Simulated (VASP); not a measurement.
Input of a VASP 6.6.1 run:

The input INCAR:

```
SYSTEM = Ga
PREC = Accurate
ENCUT = 520
EDIFF = 1E-6
ISMEAR = 0
SIGMA = 0.15
LREAL = .False.
LASPH = .True.
NELM = 100
ALGO = Fast
ISIF = 2
LWAVE = .False.
LCHARG = .False.
GGA = PS
NBANDS = 20
```

The input KPOINTS:

```
Automatic mesh
0
Gamma
  18 18 16
  0 0 0
```

POSCAR

```
Ga
1.0
    1.4500000000     -4.0650000000      0.0018125000
    1.4500000000      4.0650000000      0.0018125000
    0.0039625000      0.0000000000      3.1700000000
Ga
2
Direct
    0.8670000000      0.1330000000      0.2500000000
    0.1330000000      0.8670000000      0.7500000000
```

Potentials or basis: VASP PAW PBE potentials, release 64 (Ga_d).

Command:

```sh
$ cat potpaw_PBE.64/Ga_d/POTCAR > POTCAR
$ mpirun -np 1 vasp_std > vasp.out
```

Question: Estimate the band gap on the k mesh.

Answer: Zero (bands 13 and 14 overlap by 9.37 eV).

Question: Estimate the pressure.

Answer: -1.9 GPa.

Question: Predict the largest force.

Answer: 0.200 eV/Å.

Stress tensor (GPa, compression positive):
```
-3.85  0.00  0.02
 0.00 -1.33  0.00
 0.02  0.00 -0.52
```

Caveat: the cell differs from its parent crystal (strain +0.0025 x Voigt [0, 0, 0, 0, 1, 0]); the PAW data sets were made with another functional, which shifts forces and pressure a little.

Cost: the PBEsol single point behind this (2 atoms in its input) took 20 min on one MPI rank of Intel Xeon Platinum 8259CL (Skylake/Cascade Lake). The host was shared, so the time is rough.
